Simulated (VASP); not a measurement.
A run of VASP 6.6.1 is set up as follows.

POSCAR

```
SiSO
1.0
    3.0518555534      0.0000000000      0.0000000000
   -1.5259277767      2.6429844379      0.0000000000
    0.0000000000      0.0000000000     28.7492293624
Si O S
1 1 1
Direct
    0.3333333333      0.6666666667      0.3182912276
    0.6666666667      0.3333333333      0.3538855608
    0.6666666667      0.3333333333      0.2669788202
```

File INCAR.step1:

```
ALGO = Normal
DIPOL = 0.5 0.5 0.313
EDIFF = 1E-5
ENCUT = 520
GGA = PE
GGA_COMPAT = False
IDIPOL = 3
ISIF = 2
ISMEAR = -1
LASPH = True
LCHARG = False
LDIPOL = True
LREAL = False
LWAVE = True
NBANDS = 15
NELM = 120
NELMDL = -8
PREC = Accurate
SIGMA = 0.02
```

INCAR.step2

```
ALGO = Normal
DIPOL = 0.5 0.5 0.313
EDIFF = 1E-6
ENCUT = 520
GGA = PE
GGA_COMPAT = False
HFSCREEN = 0.2079
IDIPOL = 3
ISIF = 2
ISMEAR = -1
ISTART = 1
LASPH = True
LCHARG = False
LDIPOL = True
LHFCALC = True
LREAL = False
LWAVE = False
NBANDS = 15
NELM = 120
PREC = Accurate
PRECFOCK = Normal
SIGMA = 0.02
```

KPOINTS

```
k-points
0
Gamma
  9 9 1
```

Potentials or basis: VASP PAW PBE potentials, release 64 (Si, O, S).

The run is started by

```sh
$ cat potpaw_PBE.64/Si/POTCAR potpaw_PBE.64/O/POTCAR potpaw_PBE.64/S/POTCAR > POTCAR
$ cp INCAR.step1 INCAR
$ mpirun -np 1 vasp_std > vasp.out
$ cp INCAR.step2 INCAR
$ mpirun -np 1 vasp_std > vasp.out
```

(1) What does it give for the band gap on the k mesh?

(2) Predict the largest force.

Answers

(1) 0.71 eV.

(2) 0.281 eV/Å.

Caveat: the cell differs from its parent crystal (strain +4.0%); the PAW data sets were made with another functional, which shifts forces and pressure a little.

Timing: the HSE06 single point behind this (3 atoms in its input) took 41 min (wall time) on one MPI rank of Intel Xeon Platinum 8488C (Sapphire Rapids). The host was shared with other jobs.
